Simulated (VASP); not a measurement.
Input of a VASP 6.6.1 run:

INCAR

```
SYSTEM = GaBi2Sb3S
PREC = Accurate
ENCUT = 500
EDIFF = 1E-6
ISMEAR = 0
SIGMA = 0.15
LREAL = .False.
LASPH = .True.
NELM = 120
ALGO = Normal
ISIF = 2
LWAVE = .False.
LCHARG = .True.
GGA = PE
LELF = .True.
LVHAR = .True.
NBANDS = 41
GGA_COMPAT = .False.
```

KPOINTS

```
Automatic mesh
0
Gamma
  3 3 2
  0 0 0
```

POSCAR

```
GaBi2Sb3S
1.0
    5.4716958837      0.0000000000      0.0000000000
    0.0000000000      5.4716958837      0.0000000000
    0.0000000000      0.0000000000      8.0890935319
Ga Sb Bi S
1 3 2 1
Direct
    0.0000000000      0.0000000000      0.0000000000
    0.5000000000      0.5000000000      0.6682394266
    0.5000000000      0.5000000000      0.3317605734
    0.0000000000      0.0000000000      0.5000000000
    0.5000000000      0.0000000000      0.0000000000
    0.0000000000      0.5000000000      0.0000000000
    0.5000000000      0.5000000000      0.0000000000
```

Potentials or basis: VASP PAW PBE potentials, release 64 (Ga_d, Sb, Bi_d, S).

Command:

```sh
$ cat potpaw_PBE.64/Ga_d/POTCAR potpaw_PBE.64/Sb/POTCAR potpaw_PBE.64/Bi_d/POTCAR potpaw_PBE.64/S/POTCAR > POTCAR
$ mpirun -np 1 vasp_std > vasp.out
```

**Question.** What does it give for the pressure?

**Answer.** 0.3 GPa.

**Question.** Estimate the band gap on the k mesh.

**Answer.** Zero (bands 32 and 33 overlap by 0.33 eV).

**Question.** What does it give for the largest force?

**Answer.** 0.091 eV/Å.

Forces in eV/Å, atoms in the order of the input:
```
Ga   0.000  0.000  0.000
Sb   0.000  0.000  0.091
Sb   0.000  0.000 -0.091
Sb   0.000  0.000  0.000
Bi   0.000  0.000  0.000
Bi   0.000  0.000  0.000
S    0.000  0.000  0.000
```

Caveat: the k points lie up to 0.39 Å⁻¹ apart; spin-orbit coupling is left out, which moves the levels of the heavy elements.

Run time: the PBE single point behind this (7 atoms in its input) took 62 s (wall time) on one MPI rank of Intel Xeon (Emerald Rapids). The host was shared, so the time is rough.
